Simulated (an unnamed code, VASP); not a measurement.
## One calculation of Ba, two programs

Contents of INCAR:

```
  ALGO = Fast
  EDIFF = 1E-6
  EDIFFG = -0.01
  ENCUT = 600
  GGA = PS
  IBRION = 2
  ISIF = 3
  ISMEAR = 0
  LASPH = True
  LCHARG = False
  LREAL = False
  LWAVE = False
  NELM = 60
  NSW = 100
  PREC = Accurate
  SIGMA = 0.1
```

File KPOINTS:

```
k-points
0
Gamma
  12 12 4
```

File POSCAR:

```
Ba
1.0
    4.2216991383      0.0000000000      0.0000000000
   -2.1108495691      3.6560987009      0.0000000000
    0.0000000000      0.0000000000     14.9687767619
Ba
4
Direct
    0.3333333333      0.6666666667      0.3784553425
    0.6666666667      0.3333333333      0.8784553425
    0.6666666667      0.3333333333      0.6215446575
    0.3333333333      0.6666666667      0.1215446575
```

Input for the unnamed code:

```yaml
crystal:
  lattice:
    - [4.2216991383, 0.0, 0.0]
    - [-2.1108495691, 3.6560987009, 0.0]
    - [0.0, 0.0, 14.9687767619]
  atoms:
    - { symbol: Ba, position: [0.3333333333, 0.6666666667, 0.3784553425] }
    - { symbol: Ba, position: [0.6666666667, 0.3333333333, 0.8784553425] }
    - { symbol: Ba, position: [0.6666666667, 0.3333333333, 0.6215446575] }
    - { symbol: Ba, position: [0.3333333333, 0.6666666667, 0.1215446575] }
basis:
  ecutwfc: 420
kpoints:
  mp_grid: { grid: [12, 12, 4] }
hamiltonian:
  xc: pbesol
scf:
  occupations: { method: gaussian, width: 0.1 }
output:
  forces: true
  stress: true
  eigenvalues: true
relax:
  adjacent_minimum: "off"
  f_tol: 0.01
  max_steps: 80
  cell: { stress_tol: 0.05 }
```

Alike in both runs: task relaxation of cell and atoms; functional PBEsol; k mesh 12 × 12 × 4; occupations gaussian, width 0.1 eV; no spin polarisation.

|  | VASP | unnamed code |
| --- | --- | --- |
| version | VASP 6.6.1 | unnamed code |
| potentials or method | VASP PAW PBE potentials, release 64 (Ba_sv) | scalar-relativistic, plane waves, PAW |
| plane-wave cutoff (eV) | 600 | 420 |
| valence electrons in the cell | 40 | 40 |

|  | VASP | unnamed code | unnamed code less VASP |
| --- | --- | --- | --- |
| gap on the k mesh at the Fermi level, each at its own relaxed structure (eV) | none | none | - |
| relaxed volume (Å³/atom) | 58.28 | 57.76 | -0.520 |
| relaxed length of the cell vector where the two differ most in proportion (Å) | 15.040 | 14.969 | -0.0716 |

VASP's potentials were made for PBE, not for PBEsol. A gap of «none» marks a metal or a gap that the smearing closes.

Spin-orbit coupling is off throughout.
